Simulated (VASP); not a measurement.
# InGa2N3 (Cmc2_1) in VASP: a series of runs

Runs on InGa2N3. Level: PBE. Tasks: single point.

Everything below comes from runs of VASP 6.6.1. Logs are shortened: lines on timing, memory, paths and dates and some standing lists are left out, and cuts for length are marked.

### 1 The cell of the first run

Symmetry: Cmc2_1, No. 36, orthorhombic system. Conventional cell: a = 9.803 Å, b = 5.654 Å, c = 5.276 Å, α = 90.00°, β = 90.00°, γ = 90.00°. In (site symmetry m) has 4 N at 2.13 to 2.15 Å within 2.8 Å. Within 2.6 Å of Ga (site symmetry 1) lie 4 N at 1.93 to 1.94 Å. Within 2.6 Å of N (site symmetry 1) lie 3 Ga at 1.93 to 1.94 Å and 1 In at 2.13 Å. N (site symmetry m) has 2 Ga at 1.93 Å and 2 In at 2.13 to 2.15 Å within 2.6 Å.

### 2 Single point, PBE

INCAR reads:

```
ALGO = Normal
EDIFF = 1E-6
ENCUT = 520
GGA = PE
ISIF = 2
ISMEAR = 0
LASPH = T
LCHARG = F
LREAL = F
LWAVE = F
NBANDS = 66
NELM = 80
PREC = Accurate
SIGMA = 0.02
```

KPOINTS reads:

```
k-points
0
Gamma
  6 6 6
```

POSCAR reads:

```
InGa2N3
1.0
    4.9017228277     -2.8269557276      0.0000000000
    4.9017228277      2.8269557276      0.0000000000
    0.0000000000      0.0000000000      5.2755689147
In Ga N
2 4 6
Direct
    0.3247847814      0.6752152186      0.9893375343
    0.6752152186      0.3247847814      0.4893375343
    0.0068847202      0.3341132243      0.9926444716
    0.6658867757      0.9931152798      0.9926444716
    0.9931152798      0.6658867757      0.4926444716
    0.3341132243      0.0068847202      0.4926444716
    0.0271253786      0.3334536535      0.3588382471
    0.6665463465      0.9728746214      0.3588382471
    0.9728746214      0.6665463465      0.8588382471
    0.3334536535      0.0271253786      0.8588382471
    0.3078554592      0.6921445408      0.3956980283
    0.6921445408      0.3078554592      0.8956980283
```

Potentials or basis: VASP PAW PBE potentials, release 64 (In_d, Ga_d, N).

Launch:

```
$ cat potpaw_PBE.64/In_d/POTCAR potpaw_PBE.64/Ga_d/POTCAR potpaw_PBE.64/N/POTCAR > POTCAR
$ mpirun -np 1 vasp_std > vasp.out
```

OUTCAR:

```text
EDIFF = 1E-6
   ENCUT = 520
   GGA = PE
   ISIF = 2
   ISMEAR = 0
   LASPH = T
   LREAL = F
   NELM = 80
   PREC = Accurate

 ion  position               nearest neighbor table
   1  0.325  0.675  0.989-   9 2.13  10 2.13  12 2.13  11 2.15   3 3.23   4 3.23   4 3.23   3 3.23
                             6 3.24   5 3.24   6 3.27   5 3.27   2 3.30   2 3.30   4 3.34   3 3.34
   2  0.675  0.325  0.489-   7 2.13   8 2.13  11 2.13  12 2.15   6 3.23   5 3.23   6 3.23   5 3.23
                             4 3.24   3 3.24   4 3.27   3 3.27   1 3.30   1 3.30   6 3.34   5 3.34
   3  0.007  0.334  0.993-   9 1.93  10 1.93  12 1.93   7 1.94   1 3.23   1 3.23   2 3.24   2 3.27
                             1 3.34
   4  0.666  0.993  0.993-  10 1.93   9 1.93  12 1.93   8 1.94   1 3.23   1 3.23   2 3.24   2 3.27
                             1 3.34
   5  0.993  0.666  0.493-   7 1.93   8 1.93  11 1.93   9 1.94   2 3.23   2 3.23   1 3.24   1 3.27
                             2 3.34
   6  0.334  0.007  0.493-   8 1.93   7 1.93  11 1.93  10 1.94   2 3.23   2 3.23   1 3.24   1 3.27
                             2 3.34
   7  0.027  0.333  0.359-   5 1.93   6 1.93   3 1.94   2 2.13
   8  0.667  0.973  0.359-   6 1.93   5 1.93   4 1.94   2 2.13
   9  0.973  0.667  0.859-   3 1.93   4 1.93   5 1.94   1 2.13
  10  0.333  0.027  0.859-   4 1.93   3 1.93   6 1.94   1 2.13
  11  0.308  0.692  0.396-   5 1.93   6 1.93   2 2.13   1 2.15
  12  0.692  0.308  0.896-   3 1.93   4 1.93   1 2.13   2 2.15

  LATTYP: Found a base centered orthorhombic cell.
 ALAT       =     5.6539114552
 B/A-ratio  =     1.7339227423
 C/A-ratio  =     0.9330830446

  Lattice vectors:

 A1 = (  -4.9017228277,  -2.8269557276,   0.0000000000)
 A2 = (   4.9017228277,  -2.8269557276,   0.0000000000)
 A3 = (   0.0000000000,   0.0000000000,   5.2755689147)

Analysis of symmetry for initial positions (statically):
=====================================================================
 Subroutine PRICEL returns:
 Original cell was already a primitive cell.

 Routine SETGRP: Setting up the symmetry group for a
 base centered orthorhombic supercell.

 Subroutine GETGRP returns: Found  4 space group operations
 (whereof  2 operations were pure point group operations)
 out of a pool of  8 trial point group operations.

The static configuration has the point symmetry C_1h.
 The point group associated with its full space group is C_2v.

Analysis of symmetry for dynamics (positions and initial velocities):
=====================================================================
 Subroutine PRICEL returns:
[... 143 lines left out ...]
   EMIN   =  10.00;   EMAX   =-10.00  energy-range for DOS
   EFERMI =   0.00;   METHOD = LEGACY
   ISMEAR =     0;   SIGMA  =   0.02  broadening in eV -4-tet -1-fermi 0-gaus
   EFERMI_NEDOS =   21; number of points for ismear=-14 and -15
   IALGO  =     38    algorithm
   IMIX   =      4    mixing-type and parameters
     AMIX     =   0.40;   BMIX     =  1.00
     AMIX_MAG =   1.60;   BMIX_MAG =  1.00
  volume/ion in A,a.u.               =      12.18        82.22
  Fermi-wavevector in a.u.,A,eV,Ry     =   1.479882  2.796571 29.797446  2.190051
  Thomas-Fermi vector in A             =   2.593985
   LORBIT       =      0    0 simple, 1 ext, 2 COOP (PROOUT), +10 PAW based schemes
   GGA     = PE    functional components
   LHFCALC =     F    Hartree Fock is set to
   AEXX    =    0.0000 exact exchange contribution
   IVDW    =     0    specifies the selected vdW correction
   LEPSILON=     F    determine dielectric tensor
   LRPA    =     F    only Hartree local field effects (RPA)
 non-spin polarized calculation
 Gauss-broadening in eV      SIGMA  =   0.02
  energy-cutoff  :      520.00
  volume of cell :      146.21
 maximum number of plane-waves:      3978
   NGX = 21   NGY = 21   NGZ = 19

 number of electron     108.0000042 magnetization

 Free energy of the ion-electron system (eV)
  ---------------------------------------------------
  ext. energy  EPLUGINS =         0.00000000
  ---------------------------------------------------
  free energy    TOTEN  =       -69.53929023 eV

  energy without entropy =      -69.53929023  energy(sigma->0) =      -69.53929023

 E-fermi :   6.4208     XC(G=0): -11.5544

 val. band max:        6.3237550580   @ k =   0.0000   0.0000   0.0000
 cond. band min:       7.5377513404   @ k =   0.0000   0.0000   0.0000
 fundamental gap:      1.2139962824
 Fermi energy:         6.4207650476

 k-point     1 :       0.0000    0.0000    0.0000
  band No.  band energies     occupation
      1      -9.4957      2.00000
      2      -8.8884      2.00000
      3      -8.7322      2.00000
      4      -8.7243      2.00000
      5      -8.6962      2.00000
      6      -8.6720      2.00000
[... 1645 lines left out ...]
     65      14.2665      0.00000
     66      14.7801      0.00000

 [... further k-points ...]

------------------------ aborting loop because EDIFF is reached ----------------------------------------

  FORCE on cell =-STRESS in cart. coord.  units (eV):
  Direction    XX          YY          ZZ          XY          YZ          ZX
  --------------------------------------------------------------------------------------
  -------------------------------------------------------------------------------------
  Total       11.0387924     11.0360765     11.0326599      0.0000000      0.0000000      0.0000000
  in kB      120.9664945    120.9367325    120.8992930      0.0000000      0.0000000      0.0000000
  external PRESSURE =     120.9341733 kB  Pullay stress =       0.0000000 kB

 VOLUME and BASIS-vectors are now :
 -----------------------------------------------------------------------------
  energy-cutoff  :      520.00
  volume of cell :      146.21
      direct lattice vectors                 reciprocal lattice vectors
     4.901722828 -2.826955728  0.000000000     0.102004952 -0.176868705  0.000000000
     4.901722828  2.826955728  0.000000000     0.102004952  0.176868705  0.000000000
     0.000000000  0.000000000  5.275568915     0.000000000  0.000000000  0.189553016

 POSITION                                       TOTAL-FORCE (eV/Angst)
 -----------------------------------------------------------------------------------
      4.90172      0.99065      5.21932         0.000000     -0.000699     -0.005108
      4.90172     -0.99065      2.58153         0.000000      0.000699     -0.005108
      1.67148      0.92506      5.23676         0.000944      0.000351      0.004121
      8.13197      0.92506      5.23676        -0.000944      0.000351      0.004121
      8.13197     -0.92506      2.59898        -0.000944     -0.000351      0.004121
      1.67148     -0.92506      2.59898         0.000944     -0.000351      0.004121
      1.76746      0.86598      1.89308         0.014417     -0.007896     -0.009499
      8.03599      0.86598      1.89308        -0.014417     -0.007896     -0.009499
      8.03599     -0.86598      4.53086        -0.014417      0.007896     -0.009499
      1.76746     -0.86598      4.53086         0.014417      0.007896     -0.009499
      4.90172      1.08637      2.08753         0.000000      0.014775      0.015864
      4.90172     -1.08637      4.72532         0.000000     -0.014775      0.015864
 -----------------------------------------------------------------------------------
    total drift:                                0.000001      0.000000     -0.000731

  FREE ENERGIE OF THE ION-ELECTRON SYSTEM (eV)
  ---------------------------------------------------
  free  energy   TOTEN  =       -69.5392902253 eV

  energy  without entropy=      -69.5392902253  energy(sigma->0) =      -69.53929023
```

Wall time 20 min (1 thread of Intel Xeon (Emerald Rapids), shared host); peak memory 0.52 GiB.

Results:

| Item | Value |
| --- | --- |
| Free energy | -69.5393 eV |
| Pressure | 12.1 GPa |
| Largest force | 0.022 eV/Å |
| Band gap on the k mesh | 1.21 eV |

Forces on the atoms (eV/Å):
```
In   0.000 -0.001 -0.005
In   0.000  0.001 -0.005
Ga   0.001  0.000  0.004
Ga  -0.001  0.000  0.004
Ga  -0.001  0.000  0.004
Ga   0.001  0.000  0.004
N    0.014 -0.008 -0.009
N   -0.014 -0.008 -0.009
N   -0.014  0.008 -0.009
N    0.014  0.008 -0.009
N    0.000  0.015  0.016
N    0.000 -0.015  0.016
```

Caveat: the cell stands under pressure; spin-orbit coupling is left out, which moves the levels of the heavy elements.

### 3 Single point, PBE

This run uses another cell than the first one, of 12.71 Å³/atom.

INCAR reads:

```
SYSTEM = InGa2N3
PREC = Accurate ; ENCUT = 520
EDIFF = 1E-6 ; ISMEAR = 0
SIGMA = 0.02 ; LREAL = .False.
LASPH = .True. ; NELM = 100
ALGO = Normal ; ISIF = 2
LWAVE = .False. ; LCHARG = .True.
GGA = PE ; LELF = .True.
LVHAR = .True. ; NBANDS = 66
```

KPOINTS reads:

```
regular mesh
0
Gamma
  6 6 6
  0 0 0
```

POSCAR reads:

```
InGa2N3
1.0
    4.9700027174     -2.8667614950      0.0000000000
    4.9700027174      2.8667614950      0.0000000000
    0.0000000000      0.0000000000      5.3534124563
In Ga N
2 4 6
Direct
    0.3251912076      0.6748087924      0.9897112474
    0.6748087924      0.3251912076      0.4897112474
    0.0069951176      0.3338792547      0.9925954615
    0.6661207453      0.9930048824      0.9925954615
    0.9930048824      0.6661207453      0.4925954615
    0.3338792547      0.0069951176      0.4925954615
    0.0265849077      0.3336489776      0.3589577866
    0.6663510224      0.9734150923      0.3589577866
    0.9734150923      0.6663510224      0.8589577866
    0.3336489776      0.0265849077      0.8589577866
    0.3078093335      0.6921906665      0.3951832564
    0.6921906665      0.3078093335      0.8951832564
```

Potentials or basis: VASP PAW PBE potentials, release 64 (In_d, Ga_d, N).

Launch:

```
$ cat potpaw_PBE.64/In_d/POTCAR potpaw_PBE.64/Ga_d/POTCAR potpaw_PBE.64/N/POTCAR > POTCAR
$ mpirun -np 1 vasp_std > vasp.out
```

Wall time 13 min (1 thread of AMD EPYC (Zen 3), shared host); peak memory 0.53 GiB.

The run converged. Its results:

```yaml
Free_energy: -69.8579 eV
Pressure: 4.2 GPa
Largest_force: 0.019 eV/Å
Band_gap_on_the_k_mesh: 1.00 eV
```

Forces on the atoms (eV/Å):
```
In   0.000 -0.002 -0.005
In   0.000  0.002 -0.005
Ga   0.001  0.001  0.003
Ga  -0.001  0.001  0.003
Ga  -0.001 -0.001  0.003
Ga   0.001 -0.001  0.003
N    0.011 -0.007 -0.007
N   -0.011 -0.007 -0.007
N   -0.011  0.007 -0.007
N    0.011  0.007 -0.007
N    0.000  0.012  0.014
N    0.000 -0.012  0.014
```

Levels at points of the mesh, in eV from the valence-band top:
```csv
k point,band 52,band 53,band 54,band 55,band 56,band 57
"(0.00, 0.00, 0.00)",-0.04,0.00,0.00,1.00,3.54,5.19
"(0.50, 0.00, 0.00)",-0.83,-0.81,-0.76,3.71,3.98,4.98
"(0.50, 0.50, 0.00)",-0.80,-0.77,-0.66,3.61,4.28,4.43
"(0.00, 0.00, 0.50)",-0.49,-0.47,-0.47,3.39,3.39,5.79
"(0.50, 0.00, 0.50)",-1.42,-1.17,-1.17,3.96,3.96,4.86
"(0.50, 0.50, 0.50)",-1.40,-1.25,-1.25,4.07,4.07,4.77
```

Caveat: the cell stands under pressure; spin-orbit coupling is left out, which moves the levels of the heavy elements.

### 4 Single point, PBE (biaxial strain in the a-b plane: -4.0 %, then relaxed in part)

INCAR reads:

```
SYSTEM = InGa2N3
PREC = Accurate
ENCUT = 600
EDIFF = 1E-6
ISMEAR = 0
SIGMA = 0.02
LREAL = .False.
LASPH = .True.
NELM = 120
ALGO = Normal
ISIF = 2
LWAVE = .False.
LCHARG = .True.
GGA = PE
LELF = .True.
LVHAR = .True.
NBANDS = 66
GGA_COMPAT = .False.
```

KPOINTS is that of step 3.

POSCAR reads:

```
InGa2N3
1.0
    4.8100637710     -2.7745916401      0.0000000000
    4.8100637710      2.7745916401      0.0000000000
    0.0000000000      0.0000000000      5.5212956028
In Ga N
2 4 6
Direct
    0.3242023674      0.6757976326      1.0001323384
    0.6757976326      0.3242023674      0.5001323384
    0.0070807108      0.3343170013      0.9964209877
    0.6656829987      0.9929192892      0.9964209877
    0.9929192892      0.6656829987      0.4964209877
    0.3343170013      0.0070807108      0.4964209877
    0.0262151178      0.3333049296      0.3523103611
    0.6666950704      0.9737848822      0.3523103611
    0.9737848822      0.6666950704      0.8523103611
    0.3333049296      0.0262151178      0.8523103611
    0.3088572487      0.6911427513      0.3904059643
    0.6911427513      0.3088572487      0.8904059643
```

Launch:

```
$ cat potpaw_PBE.64/In_d/POTCAR potpaw_PBE.64/Ga_d/POTCAR potpaw_PBE.64/N/POTCAR > POTCAR
$ mpirun -np 1 vasp_std > vasp.out
```

It took 26 min on 1 thread of Oxide Virtual Turin-like, shared host; peak memory 0.61 GiB.

It converged, with:

| Quantity | Value |
| --- | --- |
| Free energy | -69.3325 eV |
| Pressure | 10.3 GPa |
| Largest force | 0.025 eV/Å |
| Band gap on the k mesh | 0.90 eV |

Forces in eV/Å, atoms in the order of the input:
```
In   0.000  0.000  0.004
In   0.000  0.000  0.004
Ga  -0.004  0.002 -0.006
Ga   0.004  0.002 -0.006
Ga   0.004 -0.002 -0.006
Ga  -0.004 -0.002 -0.006
N    0.015 -0.008 -0.002
N   -0.015 -0.008 -0.002
N   -0.015  0.008 -0.002
N    0.015  0.008 -0.002
N    0.000  0.021  0.013
N    0.000 -0.021  0.013
```

Stress tensor (GPa, compression positive):
```
15.58  0.00  0.00
 0.00 15.50  0.00
 0.00  0.00 -0.05
```

Levels at points of the mesh, in eV from the valence-band top:
| k point | band 50 | band 51 | band 52 | band 53 | band 54 | band 55 | band 56 | band 57 | band 58 | band 59 |
| --- | --- | --- | --- | --- | --- | --- | --- | --- | --- | --- |
| (0.00, 0.00, 0.00) | -0.83 | -0.83 | -0.43 | 0.00 | 0.00 | 0.90 | 4.14 | 4.57 | 4.66 | 6.56 |
| (0.50, 0.00, 0.00) | -1.17 | -1.14 | -1.11 | -0.92 | -0.81 | 3.65 | 3.80 | 4.99 | 5.29 | 5.29 |
| (0.50, 0.50, 0.00) | -1.19 | -1.14 | -1.13 | -1.01 | -0.69 | 3.59 | 3.96 | 4.43 | 5.36 | 5.45 |
| (0.00, 0.00, 0.50) | -1.47 | -0.45 | -0.45 | -0.42 | -0.42 | 3.50 | 3.50 | 5.36 | 5.36 | 5.90 |
| (0.50, 0.00, 0.50) | -1.83 | -1.69 | -1.69 | -1.39 | -1.39 | 3.76 | 3.76 | 4.64 | 4.64 | 5.06 |
| (0.50, 0.50, 0.50) | -1.99 | -1.70 | -1.70 | -1.40 | -1.40 | 3.77 | 3.77 | 4.67 | 4.67 | 5.02 |

Caveat: the cell differs from its parent crystal (biaxial strain in the a-b plane: -4.0 %, then relaxed in part); the stress differs along the axes, from -0 to 16 GPa; spin-orbit coupling is left out, which moves the levels of the heavy elements.

### 5 Overview

```tsv
cell	cutoff (eV)	gap on the mesh (eV)	pressure (GPa)	largest force (eV/Å)
a = 5.658, b = 5.658, c = 5.276 Å, angles 90.0, 90.0, 59.9°, 12 atoms, atomic positions A	520	1.21	12.1	0.02
a = 5.738, b = 5.738, c = 5.353 Å, angles 90.0, 90.0, 60.0°, 12 atoms, atomic positions B	520	1.00	4.2	0.02
a = 5.553, b = 5.553, c = 5.521 Å, angles 90.0, 90.0, 60.0°, 12 atoms, atomic positions C	600	0.90	10.3	0.02
```

Alike in all rows: task single point; level PBE; potentials or basis VASP PAW PBE potentials, release 64 (In_d, Ga_d, N); no spin polarisation; k mesh 6 × 6 × 6; smearing gaussian 0.02 eV.

Caveats: spin-orbit coupling is left out, which moves the levels of the heavy elements; the cell stands under pressure (at least some runs); the stress differs along the axes, from -0 to 16 GPa (at least some runs).

Absolute energies hang on the potentials; compare differences alone.
